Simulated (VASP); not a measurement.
# CoH3 (P6_3/mmc) in VASP: a series of runs

Runs on CoH3. Level: PBE. Tasks: single point, relaxation of cell and atoms.

Program: VASP 6.6.1. These are calculated values, not measurements. Logs are shortened: lines on timing, memory, paths and dates and some standing lists are left out, and cuts for length are marked.

## 1. The cell of the first run

Symmetry: P6_3/mmc, No. 194, hexagonal system. Conventional cell: a = 4.322 Å, b = 4.322 Å, c = 2.516 Å, α = 90.00°, β = 90.00°, γ = 120.00°. Co (site symmetry -6m2) has 12 H at 1.66 to 2.17 Å within 2.2 Å. Within 2.2 Å of H (site symmetry mm2) lie 4 Co at 1.66 to 2.17 Å and 6 H at 1.88 to 1.89 Å.

The cell was built from a structure type or drawn by symmetry, and may not be a known phase.

## 2. Single point, PBE

INCAR

```
SYSTEM = CoH3
ALGO = Normal ; EDIFF = 1E-6
ENCUT = 520 ; GGA = PE
ISIF = 2 ; ISMEAR = 0
LASPH = .True. ; LCHARG = .True.
LELF = .True. ; LREAL = .False.
LVHAR = .True. ; LWAVE = .False.
NBANDS = 22 ; NELM = 100
PREC = Accurate ; SIGMA = 0.1
```

KPOINTS

```
k-points
0
Gamma
  12 12 12
  0 0 0
```

POSCAR

```
CoH3
1.0
    4.3220451424      0.0000000000      0.0000000000
   -2.1610225712      3.7430008896      0.0000000000
    0.0000000000      0.0000000000      2.5157992771
Co H
2 6
Direct
    0.3333333333      0.6666666667      0.7500000000
    0.6666666667      0.3333333333      0.2500000000
    0.1880570264      0.3761140528      0.2500000000
    0.6238859472      0.8119429736      0.2500000000
    0.1880570264      0.8119429736      0.2500000000
    0.8119429736      0.6238859472      0.7500000000
    0.3761140528      0.1880570264      0.7500000000
    0.8119429736      0.1880570264      0.7500000000
```

Potentials or basis: VASP PAW PBE potentials, release 64 (Co, H).

Run with:

```bash
cat potpaw_PBE.64/Co/POTCAR potpaw_PBE.64/H/POTCAR > POTCAR
mpirun -np 1 vasp_std > vasp.out
```

OUTCAR:

```text
SYSTEM = CoH3
   EDIFF = 1E-6
   ENCUT = 520
   GGA = PE
   ISIF = 2
   ISMEAR = 0
   LASPH = .True.
   LREAL = .False.
   NELM = 100
   PREC = Accurate

 ion  position               nearest neighbor table
   1  0.333  0.667  0.750-   5 1.66   5 1.66   3 1.66   3 1.66   4 1.66   4 1.66   2 2.79   2 2.79
                             2 2.79   2 2.79   2 2.79   2 2.79
   2  0.667  0.333  0.250-   8 1.66   8 1.66   6 1.66   6 1.66   7 1.66   7 1.66   1 2.79   1 2.79
                             1 2.79   1 2.79   1 2.79   1 2.79
   3  0.188  0.376  0.250-   1 1.66   1 1.66
   4  0.624  0.812  0.250-   1 1.66   1 1.66
   5  0.188  0.812  0.250-   1 1.66   1 1.66
   6  0.812  0.624  0.750-   2 1.66   2 1.66
   7  0.376  0.188  0.750-   2 1.66   2 1.66
   8  0.812  0.188  0.750-   2 1.66   2 1.66

  LATTYP: Found a hexagonal cell.
 ALAT       =     4.3220451424
 C/A-ratio  =     0.5820853772

  Lattice vectors:

 A1 = (   4.3220451424,   0.0000000000,   0.0000000000)
 A2 = (  -2.1610225712,   3.7430008896,   0.0000000000)
 A3 = (   0.0000000000,   0.0000000000,   2.5157992771)

Analysis of symmetry for initial positions (statically):
=====================================================================
 Subroutine PRICEL returns:
 Original cell was already a primitive cell.

 Routine SETGRP: Setting up the symmetry group for a
 hexagonal supercell.

 Subroutine GETGRP returns: Found 24 space group operations
 (whereof 12 operations were pure point group operations)
 out of a pool of 24 trial point group operations.

The static configuration has the point symmetry D_3d.
 The point group associated with its full space group is D_6h.

Analysis of symmetry for dynamics (positions and initial velocities):
=====================================================================
 Subroutine PRICEL returns:
 Original cell was already a primitive cell.

 Routine SETGRP: Setting up the symmetry group for a
 hexagonal supercell.

 Subroutine GETGRP returns: Found 24 space group operations
 (whereof 12 operations were pure point group operations)
 out of a pool of 24 trial point group operations.

The dynamic configuration has the point symmetry D_3d.
 The point group associated with its full space group is D_6h.

 Subroutine INISYM returns: Found 24 space group operations
 (whereof 12 operations are pure point group operations),
 and found     1 'primitive' translations

----------------------------------------------------------------------------------------

                                     Primitive cell

  volume of cell :      40.6991

  direct lattice vectors                    reciprocal lattice vectors
     4.322045142  0.000000000  0.000000000     0.231371947  0.133582656  0.000000000
    -2.161022571  3.743000890  0.000000000     0.000000000  0.267165312  0.000000000
     0.000000000  0.000000000  2.515799277     0.000000000  0.000000000  0.397487991

  length of vectors
     4.322045142  4.322045142  2.515799277     0.267165312  0.267165312  0.397487991

  position of ions in fractional coordinates (direct lattice)
     0.333333333  0.666666667  0.750000000
     0.666666667  0.333333333  0.250000000
     0.188057026  0.376114053  0.250000000
     0.623885947  0.811942974  0.250000000
     0.188057026  0.811942974  0.250000000
     0.811942974  0.623885947  0.750000000
     0.376114053  0.188057026  0.750000000
     0.811942974  0.188057026  0.750000000

  ion indices of the primitive-cell ions
   primitive index   ion index
                 1           1
                 2           2
                 3           3
                 4           4
                 5           5
                 6           6
                 7           7
                 8           8

----------------------------------------------------------------------------------------

 KPOINTS: k-points

Automatic generation of k-mesh.
 Grid dimensions read from file:
 generate k-points for:   12   12   12

 Generating k-lattice:

  Cartesian coordinates                     Fractional coordinates (reciprocal lattice)
     0.019280996  0.011131888  0.000000000     0.083333333  0.000000000  0.000000000
     0.000000000  0.022263776  0.000000000     0.000000000  0.083333333  0.000000000
     0.000000000  0.000000000  0.033123999     0.000000000  0.000000000  0.083333333

  Length of vectors
     0.022263776  0.022263776  0.033123999

  Shift w.r.t. Gamma in fractional coordinates (k-lattice)
     0.000000000  0.000000000  0.000000000

 Subroutine IBZKPT returns following result:
 ===========================================

 Found    133 irreducible k-points:

 Following reciprocal coordinates:
            Coordinates               Weight
  0.000000  0.000000  0.000000      1.000000
  0.083333  0.000000  0.000000      6.000000
  0.166667  0.000000  0.000000      6.000000
  0.250000  0.000000  0.000000      6.000000
  0.333333  0.000000  0.000000      6.000000
  0.416667  0.000000  0.000000      6.000000
[... 16 lines left out ...]
  0.250000  0.000000  0.083333     12.000000
  0.333333  0.000000  0.083333     12.000000
 [... further k-points ...]
   k-points           NKPTS =    133   k-points in BZ     NKDIM =    133   number of bands    NBANDS=     22
   number of dos      NEDOS =    301   number of ions     NIONS =      8
   total plane-waves  NPLWV =  20480
   dimension x,y,z NGX =    32 NGY =   32 NGZ =   20
   dimension x,y,z NGXF=    64 NGYF=   64 NGZF=   40
   ions per type =               2   6
   NGX,Y,Z   is equivalent  to a cutoff of  12.31, 12.31, 13.22 a.u.
   NGXF,Y,Z  is equivalent  to a cutoff of  24.62, 24.62, 26.43 a.u.
 SYSTEM =  CoH3
   PREC   = accura    normal or accurate (medium, high low for compatibility)
   ISTART =      0    job   : 0-new  1-cont  2-samecut
   ICHARG =      2    charge: 1-file 2-atom 10-const
   ISPIN  =      1    spin polarized calculation?
   LNONCOLLINEAR =      F non collinear calculations
   LSORBIT =      F    spin-orbit coupling
   LASPH  =      T    aspherical Exc in radial PAW
   ENCUT  =  520.0 eV  38.22 Ry    6.18 a.u.   8.04  8.04  4.68*2*pi/ulx,y,z
   NELM   =    100;   NELMIN=  2; NELMDL= -5     # of ELM steps
   EDIFF  = 0.1E-05   stopping-criterion for ELM
   LREAL  =      F    real-space projection
   EDIFFG = 0.1E-04   stopping-criterion for IOM
   NSW    =      0    number of steps for IOM
   IBRION =     -1    ionic relax: 0-MD 1-quasi-New 2-CG
   NFREE  =      0    steps in history (QN), initial steepest desc. (CG)
   ISIF   =      2    stress and relaxation
   ISYM   =      2    0-nonsym 1-usesym 2-fastsym
   POTIM  = 0.5000    time-step for ionic-motion
   TEBEG  =    0.0;   TEEND  =   0.0 temperature during run
   PSTRESS=    0.0 pullay stress
   NELECT =      24.0000    total number of electrons
   NUPDOWN=      -1.0000    fix difference up-down
   EMIN   =  10.00;   EMAX   =-10.00  energy-range for DOS
   EFERMI =   0.00;   METHOD = LEGACY
   ISMEAR =     0;   SIGMA  =   0.10  broadening in eV -4-tet -1-fermi 0-gaus
   EFERMI_NEDOS =   21; number of points for ismear=-14 and -15
   IALGO  =     38    algorithm
   IMIX   =      4    mixing-type and parameters
     AMIX     =   0.40;   BMIX     =  1.00
     AMIX_MAG =   1.60;   BMIX_MAG =  1.00
  volume/ion in A,a.u.               =       5.09        34.33
  Fermi-wavevector in a.u.,A,eV,Ry     =   1.372830  2.594273 25.642395  1.884663
  Thomas-Fermi vector in A             =   2.498402
   LORBIT       =      0    0 simple, 1 ext, 2 COOP (PROOUT), +10 PAW based schemes
   GGA     = PE    functional components
   LHFCALC =     F    Hartree Fock is set to
   AEXX    =    0.0000 exact exchange contribution
   IVDW    =     0    specifies the selected vdW correction
   LEPSILON=     F    determine dielectric tensor
   LRPA    =     F    only Hartree local field effects (RPA)
 non-spin polarized calculation
 Gauss-broadening in eV      SIGMA  =   0.10
  energy-cutoff  :      520.00
  volume of cell :       40.70
 maximum number of plane-waves:      1125
   NGX = 17   NGY = 17   NGZ =  9

 number of electron      24.0000002 magnetization

 Free energy of the ion-electron system (eV)
  ---------------------------------------------------
  ext. energy  EPLUGINS =         0.00000000
  ---------------------------------------------------
  free energy    TOTEN  =       -32.57326700 eV

  energy without entropy =      -32.56350108  energy(sigma->0) =      -32.56838404

 E-fermi :   6.3224     XC(G=0): -11.8447

 val. band max:        6.3083090695   @ k =   0.3333   0.0000   0.4167
 cond. band min:       6.3324896527   @ k =   0.1667   0.0833   0.5000
 fundamental gap:      0.0241805831
 Fermi energy:         6.3224121745

 k-point     1 :       0.0000    0.0000    0.0000
  band No.  band energies     occupation
      1      -6.3630      2.00000
      2       0.0742      2.00000
      3       0.5508      2.00000
      4       0.5508      2.00000
      5       3.1057      2.00000
      6       3.1057      2.00000
[... 14 lines left out ...]
     21      20.8149      0.00000
     22      24.5506      0.00000

 k-point     2 :       0.0833    0.0000    0.0000
  band No.  band energies     occupation
      1      -6.2929      2.00000
      2      -0.0677      2.00000
      3       0.4101      2.00000
      4       0.5416      2.00000
      5       3.1476      2.00000
      6       3.1625      2.00000
[... 14 lines left out ...]
     21      20.9068      0.00000
     22      24.6603      0.00000
[... 523 lines left out ...]
     21      23.5050      0.00000
     22      24.1780      0.00000

 k-point    24 :       0.3333    0.0000    0.0833
  band No.  band energies     occupation
      1      -5.1127      2.00000
      2      -2.0721      2.00000
      3      -0.0078      2.00000
      4       0.4706      2.00000
      5       3.3725      2.00000
      6       3.5004      2.00000
[... 14 lines left out ...]
     21      22.3779      0.00000
     22      23.7236      0.00000

 [... further k-points ...]

------------------------ aborting loop because EDIFF is reached ----------------------------------------

  FORCE on cell =-STRESS in cart. coord.  units (eV):
  Direction    XX          YY          ZZ          XY          YZ          ZX
  --------------------------------------------------------------------------------------
  -------------------------------------------------------------------------------------
  Total       -0.1071087     -0.1071087      0.0652428      0.0000000     -0.0000000      0.0000000
  in kB       -4.2164788     -4.2164788      2.5683740      0.0000000     -0.0000000      0.0000000
  external PRESSURE =      -1.9548612 kB  Pullay stress =       0.0000000 kB

 VOLUME and BASIS-vectors are now :
 -----------------------------------------------------------------------------
  energy-cutoff  :      520.00
  volume of cell :       40.70
      direct lattice vectors                 reciprocal lattice vectors
     4.322045142  0.000000000  0.000000000     0.231371947  0.133582656  0.000000000
    -2.161022571  3.743000890  0.000000000     0.000000000  0.267165312  0.000000000
     0.000000000  0.000000000  2.515799277     0.000000000  0.000000000  0.397487991

 POSITION                                       TOTAL-FORCE (eV/Angst)
 -----------------------------------------------------------------------------------
     -0.00000      2.49533      1.88685        -0.000000     -0.000000      0.000000
      2.16102      1.24767      0.62895        -0.000000     -0.000000      0.000000
      0.00000      1.40780      0.62895        -0.000000     -0.012308      0.000000
      0.94184      3.03910      0.62895         0.010659      0.006154     -0.000000
     -0.94184      3.03910      0.62895        -0.010659      0.006154      0.000000
      2.16102      2.33521      1.88685        -0.000000      0.012308      0.000000
      1.21919      0.70390      1.88685        -0.010659     -0.006154      0.000000
      3.10286      0.70390      1.88685         0.010659     -0.006154     -0.000000
 -----------------------------------------------------------------------------------
    total drift:                               -0.000000      0.000000     -0.000000

  FREE ENERGIE OF THE ION-ELECTRON SYSTEM (eV)
  ---------------------------------------------------
  free  energy   TOTEN  =       -32.5732669961 eV

  energy  without entropy=      -32.5635010804  energy(sigma->0) =      -32.56838404
```

Run time: 2 min. Hardware: 1 thread of Intel Xeon Platinum 8259CL at 2.50GHz (Skylake/Cascade Lake), shared host; peak memory 0.23 GiB.

Results:

```yaml
Free_energy: -32.5733 eV
Pressure: -0.2 GPa
Largest_force: 0.012 eV/Å
Band_gap_on_the_k_mesh: zero (bands 12 and 13 overlap by 2.34 eV)
```

Forces on the atoms (eV/Å):
```
Co   0.000  0.000  0.000
Co   0.000  0.000  0.000
H    0.000 -0.012  0.000
H    0.011  0.006  0.000
H   -0.011  0.006  0.000
H    0.000  0.012  0.000
H   -0.011 -0.006  0.000
H    0.011 -0.006  0.000
```

Caveat: the run has no spin polarisation.

(Continued in part 2 of 2.)
